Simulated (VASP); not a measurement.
# Li2ScS2 (R-3m) in VASP: a series of runs, part 2 of 2

VASP 6.6.1.

## 3. Relaxation of cell and atoms, PBE

This run uses another cell than the first one, of 17.59 Å³/atom.

File INCAR:

```
SYSTEM = Li2ScS2
PREC = Accurate
ENCUT = 600
EDIFF = 1E-7
ISMEAR = 0
SIGMA = 0.2
LREAL = .FALSE.
LASPH = .TRUE.
NELM = 60
ALGO = Normal
ISIF = 3
LWAVE = .FALSE.
LCHARG = .FALSE.
GGA = PE
IBRION = 2
NSW = 36
EDIFFG = -0.08
```

File KPOINTS:

```
Automatic mesh
0
G
  5 5 5
  0 0 0
```

File POSCAR:

```
Li2ScS2
1.0
    2.0626186200      1.1908534100      5.9686338500
   -2.0626186200      1.1908534100      5.9686338500
    0.0000000000     -2.3817068300      5.9686338500
Li Sc S
2 1 2
Direct
    0.3225500900      0.3225500900      0.3225500900
    0.6774499100      0.6774499100      0.6774499100
    0.5000000000      0.5000000000      0.5000000000
    0.2097479700      0.2097479700      0.2097479700
    0.7902520300      0.7902520300      0.7902520300
```

Potentials or basis: VASP PAW PBE potentials, release 64 (Li_sv, Sc_sv, S).

Command:

```console
$ cat potpaw_PBE.64/Li_sv/POTCAR potpaw_PBE.64/Sc_sv/POTCAR potpaw_PBE.64/S/POTCAR > POTCAR
$ mpirun -np 1 vasp_std > vasp.out
```

Run time: 33 min. Hardware: 1 thread of Intel Xeon Platinum 8488C (Sapphire Rapids), shared host; peak memory 0.46 GiB.

Results (log left out):

| Quantity | Value |
| --- | --- |
| Free energy | -25.2337 eV |
| Relaxed volume | 16.25 Å³/atom |
| Relaxed cell | a = 7.213 Å, b = 7.213 Å, c = 7.213 Å, α = 29.64°, β = 29.64°, γ = 29.64° |
| Space group after relaxing (to 0.1 Å) | R-3m (No. 166) |
| Energy gained by relaxing | 784.3 meV/atom |
| Ionic steps | 24 |
| Pressure after relaxing | 0.1 GPa |
| Largest force after relaxing | 0.073 eV/Å |
| Band gap on the k mesh | zero (an odd number of electrons rules out a gap without spin polarisation) |

Forces in eV/Å, atoms in the order of the input:
```
Li   0.000  0.000  0.073
Li   0.000  0.000 -0.073
Sc   0.000  0.000  0.000
S    0.000  0.000 -0.037
S    0.000  0.000  0.037
```

Stress tensor (GPa, compression positive):
```
-0.14  0.00  0.00
 0.00 -0.14  0.00
 0.00  0.00  0.63
```

The path:
| step | energy change (eV) | largest force (eV/Å) | pressure (GPa) | volume (Å³) |
| --- | --- | --- | --- | --- |
| 1 | 0.0000 | 1.3649 | 14.61 | 87.96 |
| 2 | -0.9815 | 0.8681 | -1.15 | 110.00 |
| 3 | -0.9816 | 0.8736 | -0.95 | 109.52 |
| 4 | -1.0954 | 0.7575 | -1.00 | 108.78 |
| 5 | -1.4001 | 0.6359 | -1.39 | 106.41 |
| 6 | -1.7810 | 1.5968 | -3.65 | 101.08 |
| 7 | -1.8600 | 1.6372 | -3.77 | 99.64 |
| 8 | -2.0736 | 1.7429 | -3.95 | 95.34 |
| 9 | -2.3102 | 2.0012 | -3.15 | 86.85 |
| 10 | -2.5325 | 2.0627 | -2.02 | 83.86 |
| 11 | -3.0119 | 1.8216 | 3.56 | 75.31 |
| 12 | -1.1208 | 3.0542 | 35.09 | 59.96 |
| 13 | -2.9962 | 1.7817 | 5.18 | 73.78 |
| 14 | -2.9995 | 1.5055 | 8.00 | 71.39 |
| 15 | -3.3349 | 1.0249 | 7.49 | 72.08 |
| 16 | -3.5330 | 1.2636 | 7.59 | 73.98 |
| 17 | -3.6011 | 1.1845 | 7.29 | 73.40 |
| 18 | -3.8042 | 0.8464 | 2.72 | 77.53 |
| 19 | -3.8789 | 0.5015 | -1.69 | 83.02 |
| 20 | -3.8796 | 0.5290 | -1.35 | 82.51 |
| 21 | -3.9057 | 0.3405 | -0.73 | 81.90 |
| 22 | -3.9189 | 0.0678 | 0.29 | 81.02 |
| 23 | -3.9190 | 0.0699 | 0.22 | 81.07 |
| 24 | -3.9216 | 0.0728 | 0.12 | 81.23 |

Final structure:
```xyz
5
Lattice="1.8448 1.0651 6.8908 -1.8448 1.0651 6.8908 0.0000 -2.1301 6.8908" Properties=species:S:1:pos:R:3 pbc="T T T"
Li    0.0000    0.0000    7.6032
Li    0.0000    0.0000   13.0693
Sc    0.0000    0.0000   10.3363
S     0.0000    0.0000    5.0829
S     0.0000    0.0000   15.5897
```

Levels at points of the mesh, in eV from the Fermi level:
| k point | band 12 | band 13 | band 14 | band 15 | band 16 | band 17 | band 18 |
| --- | --- | --- | --- | --- | --- | --- | --- |
| (0.00, 0.00, 0.00) | -3.54 | -2.56 | -2.56 | -0.56 | 0.67 | 0.67 | 2.00 |

Caveat: the cutoff is under 1.25 times the usual one of these potentials, so pressure, stress and relaxed cells hold a basis-set (Pulay) error; the relaxation stopped at a loose force limit of 0.08 eV/Å, so its end isn't a converged minimum.

## 4. Single point, PBE

File INCAR:

```
PREC = Accurate ; ENCUT = 520
EDIFF = 1E-6 ; ISMEAR = 0
SIGMA = 0.1 ; LREAL = F
LASPH = T ; NELM = 100
ALGO = Normal ; ISIF = 2
LWAVE = F ; LCHARG = T
GGA = PE ; LELF = T
LVHAR = T ; NBANDS = 22
```

File KPOINTS:

```
regular mesh
0
Gamma
  12 12 12
```

File POSCAR:

```
Li2ScS2
1.0
    1.8401571834      1.0624152451      6.9659925969
   -1.8401571834      1.0624152451      6.9659925969
    0.0000000000     -2.1248304903      6.9659925969
Li Sc S
2 1 2
Direct
    0.3691109278      0.3691109278      0.3691109278
    0.6308890722      0.6308890722      0.6308890722
    0.5000000000      0.5000000000      0.5000000000
    0.2450209356      0.2450209356      0.2450209356
    0.7549790644      0.7549790644      0.7549790644
```

Command:

```console
$ cat potpaw_PBE.64/Li_sv/POTCAR potpaw_PBE.64/Sc_sv/POTCAR potpaw_PBE.64/S/POTCAR > POTCAR
$ mpirun -np 1 vasp_std > vasp.out
```

It took 14 min on 1 thread of Intel Xeon Platinum 8488C (Sapphire Rapids), shared host; peak memory 0.62 GiB.

The run converged. Its results:

```yaml
Free_energy: -25.2197 eV
Largest_force: 0.011 eV/Å
Band_gap_on_the_k_mesh: zero (an odd number of electrons rules out a gap without spin polarisation)
```

Forces on the atoms (eV/Å):
```
Li   0.000  0.000  0.007
Li   0.000  0.000 -0.007
Sc   0.000  0.000  0.000
S    0.000  0.000  0.011
S    0.000  0.000 -0.011
```

Levels at points of the mesh, in eV from the Fermi level:
| k point | band 12 | band 13 | band 14 | band 15 | band 16 | band 17 | band 18 | band 19 |
| --- | --- | --- | --- | --- | --- | --- | --- | --- |
| (0.00, 0.00, 0.00) | -3.46 | -2.46 | -2.46 | -0.55 | 0.77 | 0.77 | 1.86 | 2.11 |
| (0.50, 0.00, 0.00) | -4.55 | -4.07 | -3.40 | -0.49 | 1.96 | 2.03 | 2.18 | 2.18 |
| (0.50, 0.50, 0.00) | -4.47 | -3.84 | -3.69 | -0.52 | 0.93 | 2.11 | 2.43 | 2.61 |
| (0.50, 0.50, 0.50) | -3.43 | -2.63 | -2.63 | 0.48 | 0.83 | 0.83 | 2.23 | 2.23 |

Caveat: the cutoff is under 1.25 times the usual one of these potentials, so pressure, stress and relaxed cells hold a basis-set (Pulay) error.

## 5. Single point, PBE

File INCAR:

```
SYSTEM = Li2ScS2
PREC = Accurate
ENCUT = 520
EDIFF = 1E-7
ISMEAR = 0
SIGMA = 0.2
LREAL = .FALSE.
LASPH = .TRUE.
NELM = 100
ALGO = Normal
ISIF = 2
LWAVE = .FALSE.
LCHARG = .FALSE.
GGA = PE
NBANDS = 40
```

File KPOINTS:

```
regular mesh
0
G
  6 4 6
  0 0 0
```

File POSCAR:

```
Li2ScS2
1.0
   -3.6803143667      0.0000000000      0.0000000000
    0.0000000000      6.3744914710      0.0000000000
    1.8401571834     -1.0624152451     -6.9659925969
Li Sc S
4 2 4
Direct
    0.4463336083      0.8154445361      0.8926672166
    0.9463336083      0.3154445361      0.8926672166
    0.0536663917      0.6845554639      0.1073327834
    0.5536663917      0.1845554639      0.1073327834
    0.2500000000      0.7500000000      0.5000000000
    0.7500000000      0.2500000000      0.5000000000
    0.6324685966      0.8774895322      0.2649371933
    0.1324685966      0.3774895322      0.2649371933
    0.8675314034      0.6225104678      0.7350628067
    0.3675314034      0.1225104678      0.7350628067
```

Command:

```console
$ cat potpaw_PBE.64/Li_sv/POTCAR potpaw_PBE.64/Sc_sv/POTCAR potpaw_PBE.64/S/POTCAR > POTCAR
$ mpirun -np 1 vasp_std > vasp.out
```

It took 4 min on 1 thread of Intel Xeon Platinum 8488C (Sapphire Rapids), shared host; peak memory 0.4 GiB.

The run converged. Its results:

```yaml
Free_energy: -50.4651 eV
Largest_force: 0.018 eV/Å
Band_gap_on_the_k_mesh: zero (bands 29 and 30 overlap by 0.91 eV)
```

Forces in eV/Å, atoms in the order of the input:
```
Li   0.000  0.004  0.002
Li   0.000  0.004  0.002
Li   0.000 -0.004 -0.002
Li   0.000 -0.004 -0.002
Sc   0.000  0.000  0.000
Sc   0.000  0.000  0.000
S    0.000 -0.005  0.017
S    0.000 -0.005  0.017
S    0.000  0.005 -0.017
S    0.000  0.005 -0.017
```

Levels at points of the mesh, in eV from the Fermi level:
```csv
k point,band 26,band 27,band 28,band 29,band 30,band 31,band 32,band 33
"(0.00, 0.00, 0.00)",-3.40,-2.46,-2.46,-0.55,-0.49,0.78,0.78,1.86
"(0.50, 0.00, 0.00)",-4.34,-4.25,-4.25,0.42,0.42,0.81,0.81,1.61
"(0.00, 0.50, 0.00)",-3.76,-3.06,-3.06,-0.34,-0.34,0.89,0.89,1.46
"(0.50, 0.50, 0.00)",-3.84,-3.68,-3.39,-0.52,-0.48,0.93,1.96,2.03
"(0.00, 0.00, 0.50)",-3.42,-2.63,-2.63,-0.52,0.48,0.83,0.83,0.93
"(0.00, 0.50, 0.50)",-3.61,-3.26,-3.26,0.08,0.08,0.92,0.92,1.42
```

Caveat: the cutoff is under 1.25 times the usual one of these potentials, so pressure, stress and relaxed cells hold a basis-set (Pulay) error.

## 6. Overview

```csv
task,cell,k mesh,cutoff (eV),smearing,gap on the mesh (eV),largest force (eV/Å)
single point,"a = 7.251 Å, angles 29.4°, 5 atoms, atomic positions A",5 × 5 × 5,520,gaussian 0.2 eV,none,0.02
relaxation of cell and atoms,"relaxed from a = 6.426 Å, angles 37.4°, 5 atoms, atomic positions B",5 × 5 × 5,600,gaussian 0.2 eV,none,0.07
single point,"a = 7.283 Å, angles 29.3°, 5 atoms, atomic positions C",12 × 12 × 12,520,gaussian 0.1 eV,none,0.01
single point,"a = 3.680, b = 6.374, c = 7.283 Å, angles 98.4, 104.6, 90.0°, 10 atoms, atomic positions D",6 × 4 × 6,520,gaussian 0.2 eV,none,0.02
```

Alike in all rows: level PBE; potentials or basis VASP PAW PBE potentials, release 64 (Li_sv, Sc_sv, S); no spin polarisation.

Caveats: some runs use coarse meshes; the cutoff is under 1.25 times the usual one of these potentials, so pressure, stress and relaxed cells hold a basis-set (Pulay) error; the relaxation stopped at a loose force limit of 0.08 eV/Å, so its end isn't a converged minimum (at least some runs).

Absolute energies hang on the potentials; compare differences alone.
